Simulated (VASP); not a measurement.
# Lu (Pm-3m) in VASP: a series of runs

Lu is run at these levels: r2SCAN; tasks: single point.

Program: VASP 6.6.1. These are calculated values, not measurements. Logs are shortened: lines on timing, memory, paths and dates and some standing lists are left out, and cuts for length are marked.

## (1) The cell of the first run

The structure is cubic, space group Pm-3m (No. 221). Conventional cell: a = 3.132 Å, b = 3.132 Å, c = 3.132 Å, α = 90.00°, β = 90.00°, γ = 90.00°. Within 4.1 Å of Lu (site symmetry m-3m) lie 6 Lu at 3.13 Å.

This isn't the form of Lu at room conditions, which is hcp.

## (2) Single point, r2SCAN (30.72 Å³/atom)

The input, POSCAR:

```
Lu
1.0
    3.1318116470      0.0000000000      0.0000000000
    0.0000000000      3.1318116470      0.0000000000
    0.0000000000      0.0000000000      3.1318116470
Lu
1
Direct
    0.0000000000      0.0000000000      0.0000000000
```

The input, INCAR.step1:

```
SYSTEM = Lu
ALGO = Normal
EDIFF = 1E-4
ENCUT = 520
GGA = PE
ISMEAR = -1
LASPH = .True.
LCHARG = .False.
LREAL = .False.
LWAVE = .True.
NBANDS = 18
NELM = 80
PREC = Accurate
SIGMA = 0.1
```

The input, INCAR.step2:

```
SYSTEM = Lu
ALGO = Normal
EDIFF = 1E-6
ENCUT = 520
ISIF = 2
ISMEAR = -1
ISTART = 1
LASPH = .True.
LCHARG = .True.
LELF = .True.
LMIXTAU = .True.
LREAL = .False.
LVHAR = .True.
LWAVE = .False.
METAGGA = R2SCAN
NBANDS = 18
NELM = 80
PREC = Accurate
SIGMA = 0.1
```

The input, KPOINTS:

```
k-points
0
Gamma
  11 11 11
  0 0 0
```

Potentials or basis: VASP PAW PBE potentials, release 64 (Lu).

On the command line:

```console
$ cat potpaw_PBE.64/Lu/POTCAR > POTCAR
$ cp INCAR.step1 INCAR
$ mpirun -np 1 vasp_std > vasp.out
$ cp INCAR.step2 INCAR
$ mpirun -np 1 vasp_std > vasp.out
```

OUTCAR:

```text
SYSTEM = Lu
   EDIFF = 1E-6
   ENCUT = 520
   ISIF = 2
   ISMEAR = -1
   ISTART = 1
   LASPH = .True.
   LREAL = .False.
   METAGGA = R2SCAN
   NELM = 80
   PREC = Accurate

 ion  position               nearest neighbor table
   1  0.000  0.000  0.000-

  LATTYP: Found a simple cubic cell.
 ALAT       =     3.1318116470

  Lattice vectors:

 A1 = (   3.1318116470,   0.0000000000,   0.0000000000)
 A2 = (   0.0000000000,   3.1318116470,   0.0000000000)
 A3 = (   0.0000000000,   0.0000000000,   3.1318116470)

Analysis of symmetry for initial positions (statically):
=====================================================================
 Subroutine PRICEL returns:
 Original cell was already a primitive cell.

 Routine SETGRP: Setting up the symmetry group for a
 simple cubic supercell.

 Subroutine GETGRP returns: Found 48 space group operations
 (whereof 48 operations were pure point group operations)
 out of a pool of 48 trial point group operations.

The static configuration has the point symmetry O_h .

Analysis of symmetry for dynamics (positions and initial velocities):
=====================================================================
 Subroutine PRICEL returns:
 Original cell was already a primitive cell.

 Routine SETGRP: Setting up the symmetry group for a
 simple cubic supercell.

 Subroutine GETGRP returns: Found 48 space group operations
 (whereof 48 operations were pure point group operations)
 out of a pool of 48 trial point group operations.

The dynamic configuration has the point symmetry O_h .

 Subroutine INISYM returns: Found 48 space group operations
 (whereof 48 operations are pure point group operations),
 and found     1 'primitive' translations

----------------------------------------------------------------------------------------

                                     Primitive cell

  volume of cell :      30.7176

  direct lattice vectors                    reciprocal lattice vectors
     3.131811647  0.000000000  0.000000000     0.319304004  0.000000000  0.000000000
     0.000000000  3.131811647  0.000000000     0.000000000  0.319304004  0.000000000
     0.000000000  0.000000000  3.131811647     0.000000000  0.000000000  0.319304004

  length of vectors
     3.131811647  3.131811647  3.131811647     0.319304004  0.319304004  0.319304004

  position of ions in fractional coordinates (direct lattice)
     0.000000000  0.000000000  0.000000000

  ion indices of the primitive-cell ions
   primitive index   ion index
                 1           1

----------------------------------------------------------------------------------------

 KPOINTS: k-points

Automatic generation of k-mesh.
 Grid dimensions read from file:
 generate k-points for:   11   11   11

 Generating k-lattice:

  Cartesian coordinates                     Fractional coordinates (reciprocal lattice)
     0.029027637  0.000000000  0.000000000     0.090909091  0.000000000  0.000000000
     0.000000000  0.029027637  0.000000000     0.000000000  0.090909091  0.000000000
     0.000000000  0.000000000  0.029027637     0.000000000  0.000000000  0.090909091

  Length of vectors
     0.029027637  0.029027637  0.029027637

  Shift w.r.t. Gamma in fractional coordinates (k-lattice)
     0.000000000  0.000000000  0.000000000

 Subroutine IBZKPT returns following result:
 ===========================================

 Found     56 irreducible k-points:

 Following reciprocal coordinates:
            Coordinates               Weight
  0.000000  0.000000  0.000000      1.000000
  0.090909  0.000000  0.000000      6.000000
  0.181818  0.000000  0.000000      6.000000
  0.272727  0.000000  0.000000      6.000000
  0.363636  0.000000  0.000000      6.000000
  0.454545  0.000000  0.000000      6.000000
[... 16 lines left out ...]
  0.181818  0.090909  0.090909     24.000000
  0.272727  0.090909  0.090909     24.000000
 [... further k-points ...]
   k-points           NKPTS =     56   k-points in BZ     NKDIM =     56   number of bands    NBANDS=     18
   number of dos      NEDOS =    301   number of ions     NIONS =      1
   total plane-waves  NPLWV =  13824
   dimension x,y,z NGX =    24 NGY =   24 NGZ =   24
   dimension x,y,z NGXF=    48 NGYF=   48 NGZF=   48
   ions per type =               1
   NGX,Y,Z   is equivalent  to a cutoff of  12.74, 12.74, 12.74 a.u.
   NGXF,Y,Z  is equivalent  to a cutoff of  25.48, 25.48, 25.48 a.u.
 SYSTEM =  Lu
   PREC   = accura    normal or accurate (medium, high low for compatibility)
   ISTART =      1    job   : 0-new  1-cont  2-samecut
   ICHARG =      0    charge: 1-file 2-atom 10-const
   ISPIN  =      1    spin polarized calculation?
   LNONCOLLINEAR =      F non collinear calculations
   LSORBIT =      F    spin-orbit coupling
   LASPH  =      T    aspherical Exc in radial PAW
   ENCUT  =  520.0 eV  38.22 Ry    6.18 a.u.   5.82  5.82  5.82*2*pi/ulx,y,z
   NELM   =     80;   NELMIN=  2; NELMDL=  0     # of ELM steps
   EDIFF  = 0.1E-05   stopping-criterion for ELM
   LREAL  =      F    real-space projection
   EDIFFG = 0.1E-04   stopping-criterion for IOM
   NSW    =      0    number of steps for IOM
   IBRION =     -1    ionic relax: 0-MD 1-quasi-New 2-CG
   NFREE  =      0    steps in history (QN), initial steepest desc. (CG)
   ISIF   =      2    stress and relaxation
   ISYM   =      2    0-nonsym 1-usesym 2-fastsym
   POTIM  = 0.5000    time-step for ionic-motion
   TEBEG  =    0.0;   TEEND  =   0.0 temperature during run
   PSTRESS=    0.0 pullay stress
   NELECT =      25.0000    total number of electrons
   NUPDOWN=      -1.0000    fix difference up-down
   EMIN   =  10.00;   EMAX   =-10.00  energy-range for DOS
   EFERMI =   0.00;   METHOD = LEGACY
   ISMEAR =    -1;   SIGMA  =   0.10  broadening in eV -4-tet -1-fermi 0-gaus
   EFERMI_NEDOS =   21; number of points for ismear=-14 and -15
   IALGO  =     38    algorithm
   IMIX   =      4    mixing-type and parameters
     AMIX     =   0.40;   BMIX     =  1.00
     AMIX_MAG =   1.60;   BMIX_MAG =  1.00
  volume/ion in A,a.u.               =      30.72       207.29
  Fermi-wavevector in a.u.,A,eV,Ry     =   1.528478  2.888405 31.786544  2.336245
  Thomas-Fermi vector in A             =   2.636231
   LORBIT       =      0    0 simple, 1 ext, 2 COOP (PROOUT), +10 PAW based schemes
   METAGGA = R2SCAN    functional components
   LHFCALC =     F    Hartree Fock is set to
   AEXX    =    0.0000 exact exchange contribution
   IVDW    =     0    specifies the selected vdW correction
   LEPSILON=     F    determine dielectric tensor
   LRPA    =     F    only Hartree local field effects (RPA)
 non-spin polarized calculation
  energy-cutoff  :      520.00
  volume of cell :       30.72
 maximum number of plane-waves:       846
 NGX is ok and might be reduce to    24

 number of electron      24.9999986 magnetization

 Free energy of the ion-electron system (eV)
  ---------------------------------------------------
  ext. energy  EPLUGINS =         0.00000000
  ---------------------------------------------------
  free energy    TOTEN  =       -37.14352892 eV

  energy without entropy =      -37.08258805  energy(sigma->0) =      -37.11305849

 E-fermi :   2.0372     XC(G=0): -11.2838

 val. band max:        2.0017396508   @ k =   0.4545   0.3636   0.3636
 cond. band min:       2.0650218024   @ k =   0.3636   0.0909   0.0000
 fundamental gap:      0.0632821516
 Fermi energy:         2.0371962835

 k-point     1 :       0.0000    0.0000    0.0000
  band No.  band energies     occupation
      1     -56.3911      2.00000
      2     -26.1023      2.00000
      3     -26.1023      2.00000
      4     -26.1023      2.00000
      5      -4.1260      2.00000
      6      -3.6197      2.00000
[... 10 lines left out ...]
     17       8.7106      0.00000
     18      13.6474      0.00000

 k-point     2 :       0.0909    0.0000    0.0000
  band No.  band energies     occupation
      1     -56.3882      2.00000
      2     -26.1574      2.00000
      3     -26.0976      2.00000
      4     -26.0976      2.00000
      5      -3.9366      2.00000
      6      -3.6233      2.00000
[... 10 lines left out ...]
     17       8.7357      0.00000
     18      12.6752      0.00000

 k-point     3 :       0.1818    0.0000    0.0000
  band No.  band energies     occupation
      1     -56.3802      2.00000
      2     -26.3029      2.00000
      3     -26.0851      2.00000
      4     -26.0851      2.00000
      5      -3.6327      2.00000
      6      -3.6224      2.00000
[... 10 lines left out ...]
     17       8.8039      0.00000
     18      11.1721      0.00000

 k-point     4 :       0.2727    0.0000    0.0000
  band No.  band energies     occupation
      1     -56.3699      2.00000
      2     -26.4882      2.00000
      3     -26.0686      2.00000
      4     -26.0686      2.00000
      5      -3.6500      2.00000
      6      -3.6447      2.00000
[... 10 lines left out ...]
     17       8.8952      0.00000
     18      10.2352      0.00000

 k-point     5 :       0.3636    0.0000    0.0000
  band No.  band energies     occupation
      1     -56.3603      2.00000
      2     -26.6535      2.00000
      3     -26.0534      2.00000
      4     -26.0534      2.00000
      5      -3.6731      2.00000
      6      -3.6553      2.00000
[... 10 lines left out ...]
     17       8.9811      0.00000
     18      10.2866      0.00000

 k-point     6 :       0.4545    0.0000    0.0000
  band No.  band energies     occupation
      1     -56.3546      2.00000
      2     -26.7497      2.00000
      3     -26.0443      2.00000
      4     -26.0443      2.00000
      5      -3.6859      2.00000
      6      -3.6614      2.00000
[... 307 lines left out ...]
 k-point    21 :       0.4545    0.4545    0.0000
  band No.  band energies     occupation
      1     -56.3190      2.00000
      2     -26.6610      2.00000
      3     -26.6594      2.00000
      4     -25.9893      2.00000
      5      -3.6700      2.00000
      6      -3.6697      2.00000
[... 10 lines left out ...]
     17       6.3455      0.00000
     18      10.5756      0.00000

 k-point    22 :       0.0909    0.0909    0.0909
  band No.  band energies     occupation
      1     -56.3823      2.00000
      2     -26.1541      2.00000
      3     -26.1445      2.00000
      4     -26.1445      2.00000
      5      -3.6192      2.00000
      6      -3.6192      2.00000
[... 10 lines left out ...]
     17       8.0310      0.00000
     18      13.2833      0.00000

 k-point    23 :       0.1818    0.0909    0.0909
  band No.  band energies     occupation
      1     -56.3744      2.00000
      2     -26.2923      2.00000
      3     -26.1373      2.00000
      4     -26.1315      2.00000
      5      -3.6275      2.00000
      6      -3.6182      2.00000
[... 10 lines left out ...]
     17       8.0732      0.00000
     18      12.1270      0.00000

 k-point    24 :       0.2727    0.0909    0.0909
  band No.  band energies     occupation
      1     -56.3640      2.00000
      2     -26.4760      2.00000
      3     -26.1201      2.00000
      4     -26.1144      2.00000
      5      -3.6455      2.00000
      6      -3.6389      2.00000
[... 10 lines left out ...]
     17       8.1922      0.00000
     18      11.0305      0.00000

 [... further k-points ...]

------------------------ aborting loop because EDIFF is reached ----------------------------------------

  FORCE on cell =-STRESS in cart. coord.  units (eV):
  Direction    XX          YY          ZZ          XY          YZ          ZX
  --------------------------------------------------------------------------------------
  -------------------------------------------------------------------------------------
  Total        0.3153715      0.3153715      0.3153715     -0.0000000     -0.0000000      0.0000000
  in kB       16.4492531     16.4492531     16.4492531     -0.0000000     -0.0000000      0.0000000
  external PRESSURE =      16.4492531 kB  Pullay stress =       0.0000000 kB

 VOLUME and BASIS-vectors are now :
 -----------------------------------------------------------------------------
  energy-cutoff  :      520.00
  volume of cell :       30.72
      direct lattice vectors                 reciprocal lattice vectors
     3.131811647  0.000000000  0.000000000     0.319304004  0.000000000  0.000000000
     0.000000000  3.131811647  0.000000000     0.000000000  0.319304004  0.000000000
     0.000000000  0.000000000  3.131811647     0.000000000  0.000000000  0.319304004

 POSITION                                       TOTAL-FORCE (eV/Angst)
 -----------------------------------------------------------------------------------
      0.00000      0.00000      0.00000         0.000000      0.000000      0.000000
 -----------------------------------------------------------------------------------
    total drift:                                0.000000      0.000000      0.000000

  FREE ENERGIE OF THE ION-ELECTRON SYSTEM (eV)
  ---------------------------------------------------
  free  energy   TOTEN  =       -37.1435289248 eV

  energy  without entropy=      -37.0825880463  energy(sigma->0) =      -37.11305849
```

It took 2.4 min on 1 thread of Intel Xeon 8259CL, shared host; peak memory 0.17 GiB.

What came out:

* Free energy: -37.1435 eV
* Pressure: 1.6 GPa
* Band gap on the k mesh: zero (an odd number of electrons rules out a gap without spin polarisation)

Caveat: the PAW data sets were made with another functional, which shifts forces and pressure a little; spin-orbit coupling is left out, which moves the levels of the heavy elements.

## (3) Single point, r2SCAN

This run uses another cell than the first one, of 32.00 Å³/atom.

The input, POSCAR:

```
Lu
1.0
    3.1747185082      0.0000000000      0.0000000000
    0.0000000000      3.1747185082      0.0000000000
    0.0000000000      0.0000000000      3.1747185082
Lu
1
Direct
    0.0000000000      0.0000000000      0.0000000000
```

The input, INCAR.step1:

```
PREC = Accurate
ENCUT = 520
ISMEAR = -1
SIGMA = 0.1
LREAL = F
LASPH = T
NELM = 100
NBANDS = 18
GGA = PE
ALGO = Normal
EDIFF = 1E-4
LWAVE = T
LCHARG = F
```

The input, INCAR.step2:

```
PREC = Accurate
ENCUT = 520
EDIFF = 1E-6
ISMEAR = -1
SIGMA = 0.1
LREAL = F
LASPH = T
NELM = 100
ALGO = Normal
ISIF = 2
LWAVE = F
LCHARG = T
METAGGA = R2SCAN
LMIXTAU = T
LELF = T
LVHAR = T
NBANDS = 18
ISTART = 1
```

The input, KPOINTS:

```
Automatic mesh
0
Gamma
  10 10 10
```

Potentials or basis: VASP PAW PBE potentials, release 64 (Lu).

On the command line:

```console
$ cat potpaw_PBE.64/Lu/POTCAR > POTCAR
$ cp INCAR.step1 INCAR
$ mpirun -np 1 vasp_std > vasp.out
$ cp INCAR.step2 INCAR
$ mpirun -np 1 vasp_std > vasp.out
```

It took 2.3 min on 1 thread of Intel Xeon 8259CL, shared host; peak memory 0.17 GiB.

The run converged. Its results:

| Quantity | Value |
| --- | --- |
| Free energy | -37.1527 eV |
| Pressure | 0.0 GPa |
| Band gap on the k mesh | zero (an odd number of electrons rules out a gap without spin polarisation) |

Levels at points of the mesh, in eV from the Fermi level:
```csv
k point,band 9,band 10,band 11,band 12,band 13,band 14,band 15,band 16
"(0.00, 0.00, 0.00)",-5.70,-5.70,-5.70,-5.66,-0.37,-0.37,6.42,6.42
"(0.50, 0.00, 0.00)",-5.68,-5.65,-5.65,-2.73,-0.68,0.49,3.47,3.47
"(0.50, 0.50, 0.00)",-5.70,-5.65,-5.64,-2.03,0.01,3.39,3.39,4.14
"(0.50, 0.50, 0.50)",-5.66,-5.66,-5.66,-0.50,-0.50,-0.50,6.30,8.20
```

Caveat: the PAW data sets were made with another functional, which shifts forces and pressure a little; spin-orbit coupling is left out, which moves the levels of the heavy elements.

## (4) Single point, r2SCAN (32.00 Å³/atom)

This run uses another cell than the first one, of 32.00 Å³/atom.

POSCAR is that of step 3.

INCAR.step1 is that of step 3.

INCAR.step2 is that of step 3.

The input, KPOINTS:

```
Automatic mesh
0
Gamma
  11 11 11
```

On the command line:

```console
$ cat potpaw_PBE.64/Lu/POTCAR > POTCAR
$ cp INCAR.step1 INCAR
$ mpirun -np 1 vasp_std > vasp.out
$ cp INCAR.step2 INCAR
$ mpirun -np 1 vasp_std > vasp.out
```

It took 2.4 min on 1 thread of Intel Xeon 8259CL, shared host; peak memory 0.17 GiB.

It converged, with:

```yaml
Free_energy: -37.1517 eV
Pressure: 0.1 GPa
Band_gap_on_the_k_mesh: zero (an odd number of electrons rules out a gap without spin polarisation)
```

Levels at points of the mesh, in eV from the Fermi level:
| k point | band 8 | band 9 | band 10 | band 11 | band 12 | band 13 | band 14 | band 15 | band 16 | band 17 |
| --- | --- | --- | --- | --- | --- | --- | --- | --- | --- | --- |
| (0.00, 0.00, 0.00) | -5.72 | -5.69 | -5.69 | -5.69 | -5.66 | -0.37 | -0.37 | 6.43 | 6.43 | 6.43 |

Caveat: the PAW data sets were made with another functional, which shifts forces and pressure a little; spin-orbit coupling is left out, which moves the levels of the heavy elements.

## (5) Summary

| cell | k mesh | gap on the mesh (eV) | pressure (GPa) |
| --- | --- | --- | --- |
| a = 3.132 Å, 1 atom | 11 × 11 × 11 | none | 1.6 |
| a = 3.175 Å, 1 atom | 10 × 10 × 10 | none | 0.0 |
| a = 3.175 Å, 1 atom | 11 × 11 × 11 | none | 0.1 |

Alike in all rows: task single point; level r2SCAN; potentials or basis VASP PAW PBE potentials, release 64 (Lu); no spin polarisation; cutoff (eV) 520; smearing fermi-dirac 0.1 eV.

Caveats: the PAW data sets were made with another functional, which shifts forces and pressure a little; spin-orbit coupling is left out, which moves the levels of the heavy elements.

Absolute energies hang on the potentials; compare differences alone.

The gap in the log of VASP goes by the Fermi energy; the results here count the filled bands.